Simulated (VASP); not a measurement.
# Ge (Fd-3m) in VASP: further runs

Runs on Ge. Level: PBEsol. Tasks: relaxation of cell and atoms.

All numbers are computed with VASP 6.6.1; they aren't measurements. Logs are shortened: lines on timing, memory, paths and dates and some standing lists are left out, and cuts for length are marked.

## Step 1: The cell of the first run

It takes space group Fd-3m (No. 227, cubic). Conventional cell: a = 5.676 Å, b = 5.676 Å, c = 5.676 Å, α = 90.00°, β = 90.00°, γ = 90.00°. Within 3.2 Å of Ge (site symmetry -43m) lie 4 Ge at 2.46 Å.

## Step 2: Relaxation of cell and atoms, PBEsol, target pressure 4 GPa, at which the enthalpy is minimised

INCAR

```
PREC = Accurate
ENCUT = 600
EDIFF = 1E-7
ISMEAR = -1
SIGMA = 0.05
LREAL = F
LASPH = T
NELM = 60
ALGO = Normal
ISIF = 3
LWAVE = F
LCHARG = F
GGA = PS
IBRION = 2
NSW = 100
EDIFFG = -0.002
PSTRESS = 40.0
```

KPOINTS

```
Automatic mesh
0
Gamma
  14 14 14
```

POSCAR

```
Ge
1.0
    0.0000000000      2.8379546729      2.8379546729
    2.8379546729      0.0000000000      2.8379546729
    2.8379546729      2.8379546729      0.0000000000
Ge
2
Direct
    0.5000000000      0.5000000000      0.5000000000
    0.7500000000      0.7500000000      0.7500000000
```

Potentials or basis: VASP PAW PBE potentials, release 64 (Ge_d).

Started as:

```bash
$ cat potpaw_PBE.64/Ge_d/POTCAR > POTCAR
$ mpirun -np 1 vasp_std > vasp.out
```

OUTCAR:

```text
PREC = Accurate
   ENCUT = 600
   EDIFF = 1E-7
   ISMEAR = -1
   LREAL = F
   LASPH = T
   NELM = 60
   ISIF = 3
   GGA = PS
   IBRION = 2
   NSW = 100
   EDIFFG = -0.002
   PSTRESS = 40.0

 ion  position               nearest neighbor table
   1  0.500  0.500  0.500-   2 2.46   2 2.46   2 2.46   2 2.46
   2  0.750  0.750  0.750-   1 2.46   1 2.46   1 2.46   1 2.46

  LATTYP: Found a face centered cubic cell.
 ALAT       =     5.6759093458

  Lattice vectors:

 A1 = (   0.0000000000,   2.8379546729,   2.8379546729)
 A2 = (   2.8379546729,   0.0000000000,   2.8379546729)
 A3 = (   2.8379546729,   2.8379546729,   0.0000000000)

Analysis of symmetry for initial positions (statically):
=====================================================================
 Subroutine PRICEL returns:
 Original cell was already a primitive cell.

 Routine SETGRP: Setting up the symmetry group for a
 face centered cubic supercell.

 Subroutine GETGRP returns: Found 48 space group operations
 (whereof 24 operations were pure point group operations)
 out of a pool of 48 trial point group operations.

The static configuration has the point symmetry T_d .
 The point group associated with its full space group is O_h .

Analysis of symmetry for dynamics (positions and initial velocities):
=====================================================================
 Subroutine PRICEL returns:
 Original cell was already a primitive cell.

 Routine SETGRP: Setting up the symmetry group for a
 face centered cubic supercell.

 Subroutine GETGRP returns: Found 48 space group operations
 (whereof 24 operations were pure point group operations)
 out of a pool of 48 trial point group operations.

The dynamic configuration has the point symmetry T_d .
 The point group associated with its full space group is O_h .

 Subroutine INISYM returns: Found 48 space group operations
 (whereof 24 operations are pure point group operations),
 and found     1 'primitive' translations

----------------------------------------------------------------------------------------

                                     Primitive cell

  volume of cell :      45.7137

  direct lattice vectors                    reciprocal lattice vectors
     0.000000000  2.837954673  2.837954673    -0.176183223  0.176183223  0.176183223
[... 102 lines left out ...]
   EFERMI_NEDOS =   21; number of points for ismear=-14 and -15
   IALGO  =     38    algorithm
   IMIX   =      4    mixing-type and parameters
     AMIX     =   0.40;   BMIX     =  1.00
     AMIX_MAG =   1.60;   BMIX_MAG =  1.00
  volume/ion in A,a.u.               =      22.86       154.25
  Fermi-wavevector in a.u.,A,eV,Ry     =   1.390311  2.627307 26.299593  1.932966
  Thomas-Fermi vector in A             =   2.514258
   LORBIT       =      0    0 simple, 1 ext, 2 COOP (PROOUT), +10 PAW based schemes
   GGA     = PS    functional components
   LHFCALC =     F    Hartree Fock is set to
   AEXX    =    0.0000 exact exchange contribution
   IVDW    =     0    specifies the selected vdW correction
   LEPSILON=     F    determine dielectric tensor
   LRPA    =     F    only Hartree local field effects (RPA)
 conjugate gradient relaxation of ions
 non-spin polarized calculation
  energy-cutoff  :      600.00
  volume of cell :       45.71
 maximum number of plane-waves:      1546
   NGX = 17   NGY = 17   NGZ = 17

--------------------------------------- Ionic step        1  -------------------------------------------

 number of electron      28.0000020 magnetization

 Free energy of the ion-electron system (eV)
  ---------------------------------------------------
  ext. energy  EPLUGINS =         0.00000000
  ---------------------------------------------------
  free energy    TOTEN  =        -9.87486540 eV

  energy without entropy =       -9.87438939  energy(sigma->0) =       -9.87462739

------------------------ aborting loop because EDIFF is reached ----------------------------------------

  FORCE on cell =-STRESS in cart. coord.  units (eV):
  Direction    XX          YY          ZZ          XY          YZ          ZX
  --------------------------------------------------------------------------------------
  -------------------------------------------------------------------------------------
  Total       -0.0187350     -0.0187350     -0.0187350      0.0000000      0.0000000      0.0000000
  in kB       -0.6566254     -0.6566254     -0.6566254      0.0000000      0.0000000      0.0000000
  external PRESSURE =     -40.6566254 kB  Pullay stress =      40.0000000 kB
[... 97 lines left out ...]
  energy  without entropy=       -9.8470766567  energy(sigma->0) =       -9.84715185

  enthalpy is  TOTEN    =        -8.7651026082 eV   P V=        1.0821244263

[... ionic steps 4 to 12 ...]

--------------------------------------- Ionic step       13  -------------------------------------------

 number of electron      27.9999977 magnetization

------------------------ aborting loop because EDIFF is reached ----------------------------------------
[... 71 lines left out ...]
--------------------------------------- Ionic step       15  -------------------------------------------

 number of electron      27.9999977 magnetization

 Free energy of the ion-electron system (eV)
  ---------------------------------------------------
  ext. energy  EPLUGINS =         0.00000000
  ---------------------------------------------------
  free energy    TOTEN  =        -9.84719483 eV

  energy without entropy =       -9.84704453  energy(sigma->0) =       -9.84711968

 E-fermi :   5.4145     XC(G=0): -10.3378

 val. band max:        5.2962745160   @ k =   0.0000   0.0000   0.0000
 cond. band min:       5.5561800898   @ k =   0.5000   0.0000   0.0000
 fundamental gap:      0.2599055738
 Fermi energy:         5.4145224731

 k-point     1 :       0.0000    0.0000    0.0000
  band No.  band energies     occupation
      1     -19.5342      2.00000
      2     -19.5342      2.00000
      3     -19.5342      2.00000
      4     -19.4940      2.00000
      5     -19.4940      2.00000
      6     -19.2569      2.00000
[... 481 lines left out ...]
      5     -19.4348      2.00000
      6     -19.3290      2.00000
[... 10 lines left out ...]
     17      10.2323      0.00000
     18      10.3013      0.00000

 [... further k-points ...]

------------------------ aborting loop because EDIFF is reached ----------------------------------------

  FORCE on cell =-STRESS in cart. coord.  units (eV):
  Direction    XX          YY          ZZ          XY          YZ          ZX
  --------------------------------------------------------------------------------------
  -------------------------------------------------------------------------------------
  Total        1.0788272      1.0788272      1.0788272      0.0000000      0.0000000      0.0000000
  in kB       39.8793105     39.8793105     39.8793105      0.0000000      0.0000000      0.0000000
  external PRESSURE =      -0.1206895 kB  Pullay stress =      40.0000000 kB
[... 21 lines left out ...]
  energy  without entropy=       -9.8470445319  energy(sigma->0) =       -9.84711968

  enthalpy is  TOTEN    =        -8.7651027443 eV   P V=        1.0820920816

 reached required accuracy - stopping structural energy minimisation
```

OSZICAR:

```text
N       E                     dE             d eps       ncg     rms          rms(c)
DAV:   1     0.173645630311E+03    0.17365E+03   -0.16665E+04  3812   0.458E+03
DAV:   2     0.126876140864E+02   -0.16096E+03   -0.15859E+03  3744   0.571E+02
[... 100 lines left out ...]
DAV:   1    -0.984718403174E+01   -0.23254E-04   -0.21028E-06  4412   0.284E-02    0.240E-03
DAV:   2    -0.984718395838E+01    0.73361E-07   -0.15484E-07  2208   0.947E-03
  14 F= -.87651028E+01 E0= -.87650276E+01  d E =-.400007E-07
       N       E                     dE             d eps       ncg     rms          rms(c)
DAV:   1    -0.984719485198E+01   -0.10820E-04   -0.17643E-07  1872   0.949E-03    0.111E-03
DAV:   2    -0.984719482592E+01    0.26056E-07   -0.20180E-08  1872   0.288E-03
  15 F= -.87651027E+01 E0= -.87650276E+01  d E =-.117307E-07
```

It took 4.1 min on 1 thread of Intel Xeon Platinum 8559C (Emerald Rapids), shared host; peak memory 0.24 GiB.

Results:

```yaml
Free_energy: -9.8472 eV
Relaxed_volume: 21.67 Å³/atom
Relaxed_cell: a = 3.943 Å, b = 3.943 Å, c = 3.943 Å, α = 60.00°, β = 60.00°, γ = 60.00°
Space_group_after_relaxing_to_0.1_Å: Fd-3m (No. 227)
Energy_change_on_relaxing_the_run_minimises_the_enthalpy: +13.8 meV/atom
Ionic_steps: 15
Pressure_after_relaxing: 4.0 GPa
Band_gap_on_the_k_mesh: 0.26 eV (least direct gap 0.40 eV)
```

The path:
| step | energy change (eV) | largest force (eV/Å) | pressure (GPa) | volume (Å³) |
| --- | --- | --- | --- | --- |
| 1 | 0.0000 | 0.0000 | -0.07 | 45.71 |
| 2 | 0.0737 | 0.0000 | 6.99 | 41.98 |
| 3 | 0.0276 | 0.0000 | 3.95 | 43.34 |
| 4 | 0.0288 | 0.0000 | 4.08 | 43.30 |
| 5 | 0.0272 | 0.0000 | 3.96 | 43.36 |
| 6 | 0.0278 | 0.0000 | 4.04 | 43.34 |
| 7 | 0.0275 | 0.0000 | 3.96 | 43.35 |
| 8 | 0.0276 | 0.0000 | 3.95 | 43.34 |
| 9 | 0.0277 | 0.0000 | 3.97 | 43.34 |
| 10 | 0.0277 | 0.0000 | 4.03 | 43.34 |
| 11 | 0.0275 | 0.0000 | 3.96 | 43.35 |
| 12 | 0.0277 | 0.0000 | 3.94 | 43.34 |
| 13 | 0.0277 | 0.0000 | 4.05 | 43.34 |
| 14 | 0.0277 | 0.0000 | 4.02 | 43.34 |
| 15 | 0.0277 | 0.0000 | 3.99 | 43.34 |

Final structure:
```cif
data_structure
_symmetry_space_group_name_H-M 'P 1'
_symmetry_Int_Tables_number 1
_cell_length_a 3.9428
_cell_length_b 3.9428
_cell_length_c 3.9428
_cell_angle_alpha 60.000
_cell_angle_beta 60.000
_cell_angle_gamma 60.000
_cell_volume 43.34
loop_
_atom_site_label
_atom_site_type_symbol
_atom_site_fract_x
_atom_site_fract_y
_atom_site_fract_z
_atom_site_occupancy
Ge1 Ge 0.50000 0.50000 0.50000 1
Ge2 Ge 0.75000 0.75000 0.75000 1
```

Caveat: the cell is relaxed towards a set pressure, so the run minimises the enthalpy, not the energy; the PAW data sets were made with another functional, which shifts forces and pressure a little. A k mesh can miss the band edges.

## Step 3: Relaxation of cell and atoms, PBEsol, target pressure 7 GPa, at which the enthalpy is minimised

INCAR

```
SYSTEM = Ge
ALGO = Normal
EDIFF = 1E-6
EDIFFG = -0.002
ENCUT = 600
GGA = PS
IBRION = 2
ISIF = 3
ISMEAR = -1
LASPH = .True.
LCHARG = .False.
LREAL = .False.
LWAVE = .False.
NELM = 60
NSW = 100
PREC = Accurate
PSTRESS = 70.0
SIGMA = 0.05
```

KPOINTS

```
k-points
0
Gamma
  14 14 14
  0 0 0
```

POSCAR is that of step 2.

Potentials or basis: VASP PAW PBE potentials, release 64 (Ge_d).

Started as:

```bash
$ cat potpaw_PBE.64/Ge_d/POTCAR > POTCAR
$ mpirun -np 1 vasp_std > vasp.out
```

Wall time 2.2 min (1 thread of Intel Xeon Platinum 8559C (Emerald Rapids), shared host); peak memory 0.24 GiB.

It converged, with:

- Free energy: -9.8002 eV
- Relaxed volume: 20.98 Å³/atom
- Relaxed cell: a = 3.900 Å, b = 3.900 Å, c = 3.900 Å, α = 60.00°, β = 60.00°, γ = 60.00°
- Space group after relaxing (to 0.1 Å): Fd-3m (No. 227)
- Energy change on relaxing (the run minimises the enthalpy): +37.3 meV/atom
- Ionic steps: 6
- Pressure after relaxing: 7.0 GPa
- Band gap on the k mesh: 0.37 eV (least direct gap 0.71 eV)

The path:
| step | energy change (eV) | largest force (eV/Å) | pressure (GPa) | volume (Å³) |
| --- | --- | --- | --- | --- |
| 1 | 0.0000 | 0.0000 | -0.07 | 45.71 |
| 2 | 0.2440 | 0.0000 | 14.29 | 39.36 |
| 3 | 0.0736 | 0.0000 | 6.79 | 41.98 |
| 4 | 0.0771 | 0.0000 | 7.26 | 41.90 |
| 5 | 0.0689 | 0.0000 | 6.66 | 42.09 |
| 6 | 0.0746 | 0.0000 | 6.99 | 41.96 |

Final structure:
```yaml
crystal:
  lattice:
    - [0.00000, 2.75805, 2.75805]
    - [2.75805, 0.00000, 2.75805]
    - [2.75805, 2.75805, 0.00000]
  atoms:
    - { symbol: Ge, position: [0.50000, 0.50000, 0.50000] }
    - { symbol: Ge, position: [0.75000, 0.75000, 0.75000] }
```

Levels at points of the mesh, in eV from the valence-band top:
```
           k point  band 12  band 13  band 14  band 15  band 16  band 17
(0.00, 0.00, 0.00)     0.00     0.00     0.00     0.71     2.56     2.56
(0.50, 0.00, 0.00)    -8.01    -1.53    -1.53     0.37     3.74     3.74
(0.50, 0.50, 0.00)    -9.21    -3.37    -3.37     0.56     0.56    10.14
```

Caveat: the cell is relaxed towards a set pressure, so the run minimises the enthalpy, not the energy; the PAW data sets were made with another functional, which shifts forces and pressure a little. A k mesh can miss the band edges.
